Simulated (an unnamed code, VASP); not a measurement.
**Al3BP4: VASP beside the unnamed code**

```
B P Al
1.0
     5.14825    0.00000    0.00000
     0.00000    5.14825    0.00000
     0.00000    0.00000    5.14825
B P Al
1 4 3
Direct
  0.00000 0.00000 0.00000
  0.22680 0.22680 0.22680
  0.77320 0.77320 0.22680
  0.77320 0.22680 0.77320
  0.22680 0.77320 0.77320
  0.50000 0.50000 0.00000
  0.50000 0.00000 0.50000
  0.00000 0.50000 0.50000
```

Alike in both runs: task single point; functional r2SCAN; k mesh 4 × 4 × 4; no spin polarisation.

```csv
,VASP,unnamed code
version,VASP 6.6.1,unnamed code
potentials or method,"VASP PAW PBE potentials, release 64 (B, P, Al)","plane waves, PAW"
plane-wave cutoff (eV),520,500
occupations,"gaussian, width 0.01 eV",fixed
valence electrons in the cell,32,32
```

VASP gave:

| Property | Result |
| --- | --- |
| gap on the k mesh at the Fermi level (eV) | 1.42 |
| pressure (GPa) | 6.9 |
| rms of the force components (eV/Å) | 0.031 |

Question: What did the unnamed code give for the same quantities?

Answer: gap on the k mesh at the Fermi level (eV): 1.41; pressure (GPa): 7.2; rms of the force components (eV/Å): 0.039.

VASP's potentials were made for PBE, not for r2SCAN.

How long it took:

- unnamed code: 4.3 s of wall time on 2 threads of an Arm Neoverse V1, started by `dft run input.yaml --threads 2 --pin off --max-ram 3686MiB --backend cpu --events-out ev --progress --plain --runs-dir out`.

Each time is that of a single run on a host shared with other jobs, which can slow it. A time includes anything else that the run computed. The unnamed code was a development build. These times show the scale of the cost.
